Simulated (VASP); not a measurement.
# HfZr4Ge3: single point with PBE

The system is HfZr4Ge3.

```
Zr Hf Ge
1.0
     8.05452    0.00000    0.00000
    -4.02726    6.97542    0.00000
     0.00000    0.00000    5.65183
Zr Hf Ge
8 2 6
Direct
  0.74701 0.74701 0.00000
  0.00000 0.25299 0.00000
  0.25299 0.00000 0.00000
  0.66667 0.33333 0.25000
  0.25299 0.25299 0.50000
  0.00000 0.74701 0.50000
  0.74701 0.00000 0.50000
  0.33333 0.66667 0.75000
  0.66667 0.33333 0.75000
  0.33333 0.66667 0.25000
  0.00000 0.60974 0.00000
  0.60974 0.00000 0.00000
  0.39026 0.39026 0.00000
  0.00000 0.39026 0.50000
  0.60974 0.60974 0.50000
  0.39026 0.00000 0.50000
```

```json
{"Program": "VASP 6.6.1", "Task": "single point", "Functional": "PBE", "Potentials or basis": "VASP PAW PBE potentials, release 64 (Zr_sv, Hf_pv, Ge_d)", "Cutoff": "620 eV", "k mesh": "3 × 3 × 3", "Occupations": "gaussian, width 0.2 eV", "Spin": "no spin polarisation"}
```

The pressure is 0.1 GPa. The largest force is 0.036 eV/Å. The band gap on the k mesh is zero (bands 100 and 101 overlap by 0.10 eV).

Forces on the atoms (eV/Å):
```
Zr   0.009  0.016  0.000
Zr   0.009 -0.016  0.000
Zr  -0.018  0.000  0.000
Zr   0.000  0.000  0.000
Zr  -0.009 -0.016  0.000
Zr  -0.009  0.016  0.000
Zr   0.018  0.000  0.000
Zr   0.000  0.000  0.000
Hf   0.000  0.000  0.000
Hf   0.000  0.000  0.000
Ge  -0.018  0.031  0.000
Ge   0.036  0.000  0.000
Ge  -0.018 -0.031  0.000
Ge   0.018 -0.031  0.000
Ge   0.018  0.031  0.000
Ge  -0.036  0.000  0.000
```

Stress tensor (GPa, compression positive):
```
0.19 0.00 0.00
0.00 0.19 0.00
0.00 0.00 0.04
```

Levels at points of the mesh, in eV from the Fermi level:
| k point | band 96 | band 97 | band 98 | band 99 | band 100 | band 101 | band 102 | band 103 | band 104 | band 105 |
| --- | --- | --- | --- | --- | --- | --- | --- | --- | --- | --- |
| (0.00, 0.00, 0.00) | -1.03 | -0.99 | -0.73 | -0.73 | -0.66 | 0.43 | 0.49 | 0.49 | 0.55 | 0.55 |

It took 86 s on 8 MPI ranks on Intel(R) Xeon(R) Platinum 8488C (Sapphire Rapids), with other jobs on the host, peak memory 0.68 GiB a rank.

Caveat: the k points lie up to 0.37 Å⁻¹ apart; spin-orbit coupling is left out, which moves the levels of the heavy elements.
